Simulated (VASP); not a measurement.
# Fe2PbO (P4/nmm) in VASP: single point with PBE

Aim: the single point of Fe2PbO with PBE.

Program: VASP 6.6.1. These are calculated values, not measurements. Logs are shortened: lines on timing, memory, paths and dates and some standing lists are left out, and cuts for length are marked.

## (1) The cell of the first run

Symmetry: P4/nmm, No. 129, tetragonal system. Conventional cell: a = 3.901 Å, b = 3.901 Å, c = 7.961 Å, α = 90.00°, β = 90.00°, γ = 90.00°. Within 3.1 Å of Fe (site symmetry -4m2) lie 8 Fe at 2.38 to 2.76 Å. Within 3.1 Å of Fe (site symmetry 4mm) lie 4 Fe at 2.38 Å and 4 Pb at 3.05 Å. Pb (site symmetry 4mm) has 4 O at 2.36 Å and 4 Fe at 3.05 Å within 3.1 Å. Within 3.1 Å of O (site symmetry -4m2) lie 4 Pb at 2.36 Å and 4 O at 2.76 Å.

## (2) Single point, PBE, collinear spin, ferromagnetic start

The input, INCAR:

```
PREC     = Accurate       # precision mode
ENCUT    = 600            # plane-wave cutoff, eV
EDIFF    = 1E-6           # SCF threshold, eV
ISMEAR   = 0              # smearing method
SIGMA    = 0.2            # smearing width, eV
LREAL    = F              # projectors in reciprocal space
LASPH    = T              # aspherical terms in the spheres
NELM     = 200            # most SCF steps
ALGO     = Normal         # electronic algorithm
ISIF     = 2              # what is computed and relaxed
LWAVE    = F              # write WAVECAR
LCHARG   = T              # write CHGCAR
ISPIN    = 2              # spin polarisation
MAGMOM   = 4 4 4 4 0 0 0 0 # initial moments
LORBIT   = 11             # projections on sites
LMAXMIX  = 4              # l up to which the mixer works
GGA      = PE             # functional
LELF     = T              # ELF
LVHAR    = T            
NBANDS   = 50             # bands
GGA_COMPAT= F
```

The input, KPOINTS:

```
Automatic mesh
0
Gamma
  4 4 2
```

The input, POSCAR:

```
Fe2PbO
1.0
    3.9013656956      0.0000000000      0.0000000000
    0.0000000000      3.9013656956      0.0000000000
    0.0000000000      0.0000000000      7.9610986713
Fe Pb O
4 2 2
Direct
    0.5000000000      0.5000000000      0.5000000000
    0.5000000000      0.0000000000      0.6707711478
    0.0000000000      0.0000000000      0.5000000000
    0.0000000000      0.5000000000      0.3292288522
    0.0000000000      0.5000000000      0.8340677372
    0.5000000000      0.0000000000      0.1659322628
    0.5000000000      0.5000000000      0.0000000000
    0.0000000000      0.0000000000      0.0000000000
```

Potentials or basis: VASP PAW PBE potentials, release 64 (Fe, Pb_d, O).

Started as:

```console
cat potpaw_PBE.64/Fe/POTCAR potpaw_PBE.64/Pb_d/POTCAR potpaw_PBE.64/O/POTCAR > POTCAR
mpirun -np 1 vasp_std > vasp.out
```

OUTCAR:

```text
PREC = Accurate
   ENCUT = 600
   EDIFF = 1E-6
   ISMEAR = 0
   LREAL = F
   LASPH = T
   NELM = 200
   ISIF = 2
   ISPIN = 2
   LORBIT = 11
   GGA = PE

 ion  position               nearest neighbor table
   1  0.500  0.500  0.500-   2 2.38   4 2.38   2 2.38   4 2.38   3 2.76   3 2.76   3 2.76   3 2.76
                             5 3.30   6 3.30   5 3.30   6 3.30
   2  0.500  0.000  0.671-   1 2.38   3 2.38   1 2.38   3 2.38   5 3.05   5 3.05   5 3.05   5 3.05

   3  0.000  0.000  0.500-   2 2.38   4 2.38   4 2.38   2 2.38   1 2.76   1 2.76   1 2.76   1 2.76
                             5 3.30   6 3.30   6 3.30   5 3.30
   4  0.000  0.500  0.329-   1 2.38   3 2.38   3 2.38   1 2.38   6 3.05   6 3.05   6 3.05   6 3.05

   5  0.000  0.500  0.834-   7 2.36   8 2.36   8 2.36   7 2.36   2 3.05   2 3.05   2 3.05   2 3.05
                             1 3.30   1 3.30   3 3.30   3 3.30   6 3.82   6 3.82   6 3.82   6 3.82
   6  0.500  0.000  0.166-   7 2.36   8 2.36   7 2.36   8 2.36   4 3.05   4 3.05   4 3.05   4 3.05
                             3 3.30   1 3.30   3 3.30   1 3.30   5 3.82   5 3.82   5 3.82   5 3.82
   7  0.500  0.500  0.000-   5 2.36   6 2.36   6 2.36   5 2.36
   8  0.000  0.000  0.000-   5 2.36   6 2.36   5 2.36   6 2.36

  LATTYP: Found a simple tetragonal cell.
 ALAT       =     3.9013656956
 C/A-ratio  =     2.0405927802

  Lattice vectors:

 A1 = (   3.9013656956,   0.0000000000,   0.0000000000)
 A2 = (   0.0000000000,   3.9013656956,   0.0000000000)
 A3 = (   0.0000000000,   0.0000000000,   7.9610986713)

Analysis of symmetry for initial positions (statically):
=====================================================================
 Subroutine PRICEL returns:
 Original cell was already a primitive cell.

 Routine SETGRP: Setting up the symmetry group for a
 simple tetragonal supercell.

 Subroutine GETGRP returns: Found 16 space group operations
 (whereof  8 operations were pure point group operations)
 out of a pool of 16 trial point group operations.

The static configuration has the point symmetry D_2d.
 The point group associated with its full space group is D_4h.

Analysis of symmetry for dynamics (positions and initial velocities):
=====================================================================
 Subroutine PRICEL returns:
 Original cell was already a primitive cell.

 Routine SETGRP: Setting up the symmetry group for a
 simple tetragonal supercell.

 Subroutine GETGRP returns: Found 16 space group operations
 (whereof  8 operations were pure point group operations)
 out of a pool of 16 trial point group operations.

The dynamic configuration has the point symmetry D_2d.
[... 161 lines left out ...]
  free energy    TOTEN  =       -48.97975409 eV

  energy without entropy =      -48.84106250  energy(sigma->0) =      -48.91040829

 E-fermi :   6.1327     XC(G=0): -11.4618

 val. band max:        6.1322802233   @ k =   0.2500   0.2500   0.5000
 cond. band min:       6.2472041000   @ k =   0.2500   0.0000   0.5000
 fundamental gap:      0.1149238767
 Fermi energy:         6.1327185919

 spin component 1

 k-point     1 :       0.0000    0.0000    0.0000
  band No.  band energies     occupation
      1     -12.7756      1.00000
      2     -12.0766      1.00000
      3     -10.5276      1.00000
      4     -10.4747      1.00000
      5     -10.4747      1.00000
      6     -10.4439      1.00000
[... 601 lines left out ...]
     47       9.1781      0.00000
     48       9.1781      0.00000
 Fermi energy:         6.1327185919

 spin component 2

 k-point     1 :       0.0000    0.0000    0.0000
  band No.  band energies     occupation
      1     -12.7041      1.00000
      2     -12.0266      1.00000
      3     -10.5256      1.00000
      4     -10.4725      1.00000
      5     -10.4725      1.00000
      6     -10.4368      1.00000
[... 601 lines left out ...]
     47      10.1033      0.00000
     48      10.1033      0.00000
 [bands above 48 left out]

------------------------ aborting loop because EDIFF is reached ----------------------------------------

  FORCE on cell =-STRESS in cart. coord.  units (eV):
  Direction    XX          YY          ZZ          XY          YZ          ZX
  --------------------------------------------------------------------------------------
  -------------------------------------------------------------------------------------
  Total        0.0502042      0.0502042      0.1307067      0.0000000      0.0000000      0.0000000
  in kB        0.6638113      0.6638113      1.7282316      0.0000000      0.0000000      0.0000000
  external PRESSURE =       1.0186180 kB  Pullay stress =       0.0000000 kB

 VOLUME and BASIS-vectors are now :
 -----------------------------------------------------------------------------
  energy-cutoff  :      600.00
  volume of cell :      121.17
      direct lattice vectors                 reciprocal lattice vectors
     3.901365696  0.000000000  0.000000000     0.256320499  0.000000000  0.000000000
     0.000000000  3.901365696  0.000000000     0.000000000  0.256320499  0.000000000
     0.000000000  0.000000000  7.961098671     0.000000000  0.000000000  0.125610803

 POSITION                                       TOTAL-FORCE (eV/Angst)
 -----------------------------------------------------------------------------------
      1.95068      1.95068      3.98055        -0.000000     -0.000000      0.000000
      1.95068      0.00000      5.34008         0.000000     -0.000000      0.012187
      0.00000      0.00000      3.98055         0.000000      0.000000      0.000000
      0.00000      1.95068      2.62102         0.000000      0.000000     -0.012187
      0.00000      1.95068      6.64010         0.000000     -0.000000     -0.041324
      1.95068      0.00000      1.32100         0.000000     -0.000000      0.041324
      1.95068      1.95068      0.00000        -0.000000     -0.000000      0.000000
      0.00000      0.00000      0.00000         0.000000      0.000000      0.000000
 -----------------------------------------------------------------------------------
    total drift:                                0.000000      0.000000      0.000000

  FREE ENERGIE OF THE ION-ELECTRON SYSTEM (eV)
  ---------------------------------------------------
  free  energy   TOTEN  =       -48.9797540896 eV

  energy  without entropy=      -48.8410624959  energy(sigma->0) =      -48.91040829

 total charge

# of ion       s       p       d       tot
------------------------------------------
    1        0.465   0.394   6.258   7.117
    2        0.480   0.301   6.334   7.114
    3        0.465   0.394   6.258   7.117
    4        0.480   0.301   6.334   7.114
    5        1.279   0.697   9.892  11.868
    6        1.279   0.697   9.892  11.868
    7        1.592   3.342   0.000   4.935
    8        1.592   3.342   0.000   4.935
--------------------------------------------------
tot          7.633   9.468  44.968  62.069

 magnetization (x)

# of ion       s       p       d       tot
------------------------------------------
    1       -0.020  -0.044   2.318   2.253
    2       -0.020  -0.004   2.383   2.359
    3       -0.020  -0.044   2.318   2.253
    4       -0.020  -0.004   2.383   2.359
    5        0.021  -0.017   0.000   0.004
    6        0.021  -0.017   0.000   0.004
    7       -0.001   0.048   0.000   0.047
    8       -0.001   0.048   0.000   0.047
--------------------------------------------------
tot         -0.039  -0.035   9.402   9.329
```

stdout:

```text
POSCAR found type information on POSCAR FePbO
 POSCAR found :  3 types and       8 ions
 scaLAPACK will be used
 LDA part: xc-table for (Slater+PW92), standard interpolation
 POSCAR, INCAR and KPOINTS ok, starting setup
 FFT: planning ... GRIDC
 FFT: planning ... GRID_SOFT
 FFT: planning ... GRID
 WAVECAR not read
 entering main loop
```

It took 4.8 min on 1 thread of Oxide Virtual Turin-like, shared host; peak memory 0.33 GiB.

What came out:

| Property | Result |
| --- | --- |
| Free energy | -48.9798 eV |
| Pressure | 0.1 GPa |
| Largest force | 0.041 eV/Å |
| Net moment | 9.50 μB per cell |
| Site moments | Fe +2.25, +2.36 (each value once); Pb +0.00; O +0.05 μB |
| Valence electrons inside the program's atomic spheres | Fe 7.12, 7.11 (each value once); Pb 11.87; O 4.93 |

Forces in eV/Å, atoms in the order of the input:
```
Fe   0.000  0.000  0.000
Fe   0.000  0.000  0.012
Fe   0.000  0.000  0.000
Fe   0.000  0.000 -0.012
Pb   0.000  0.000 -0.041
Pb   0.000  0.000  0.041
O    0.000  0.000  0.000
O    0.000  0.000  0.000
```

Stress tensor (GPa, compression positive):
```
0.07 0.00 0.00
0.00 0.07 0.00
0.00 0.00 0.17
```

Levels at points of the mesh, in eV from the Fermi level:
Spin up:
```tsv
k point	band 38	band 39	band 40	band 41	band 42	band 43	band 44	band 45
(0.00, 0.00, 0.00)	-0.81	-0.60	-0.54	-0.42	0.73	2.60	2.60	3.93
(0.50, 0.00, 0.00)	-0.74	-0.69	-0.69	0.15	0.15	1.59	1.59	4.86
(0.50, 0.50, 0.00)	-0.48	-0.14	-0.14	0.35	0.35	0.42	0.42	1.33
(0.00, 0.00, 0.50)	-0.60	-0.56	-0.42	-0.23	0.95	1.83	1.83	2.88
(0.50, 0.00, 0.50)	-0.75	-0.56	-0.56	0.14	0.14	1.63	1.63	4.57
(0.50, 0.50, 0.50)	-0.94	-0.13	-0.13	0.20	0.20	0.60	0.60	1.09
```
Spin down:
```csv
k point,band 29,band 30,band 31,band 32,band 33,band 34,band 35,band 36
"(0.00, 0.00, 0.00)",-0.55,-0.55,0.54,0.54,0.71,0.79,1.21,1.21
"(0.50, 0.00, 0.00)",-0.76,-0.76,-0.53,-0.53,1.30,1.30,1.37,1.37
"(0.50, 0.50, 0.00)",-0.48,-0.48,-0.32,-0.32,0.98,0.98,1.05,1.05
"(0.00, 0.00, 0.50)",-0.59,-0.52,0.28,0.71,0.94,0.94,1.22,1.22
"(0.50, 0.00, 0.50)",-0.80,-0.80,-0.59,-0.59,1.37,1.37,1.42,1.42
"(0.50, 0.50, 0.50)",-0.20,-0.20,-0.14,-0.14,0.13,0.13,0.86,0.86
```

Caveat: the k points lie up to 0.40 Å⁻¹ apart; spin-orbit coupling is left out, which moves the levels of the heavy elements; the run started ferromagnetic, and an antiferromagnetic order may lie lower in energy. With open d or f shells a metallic result of PBE can be an artefact of self-interaction; +U or a hybrid may open a gap.
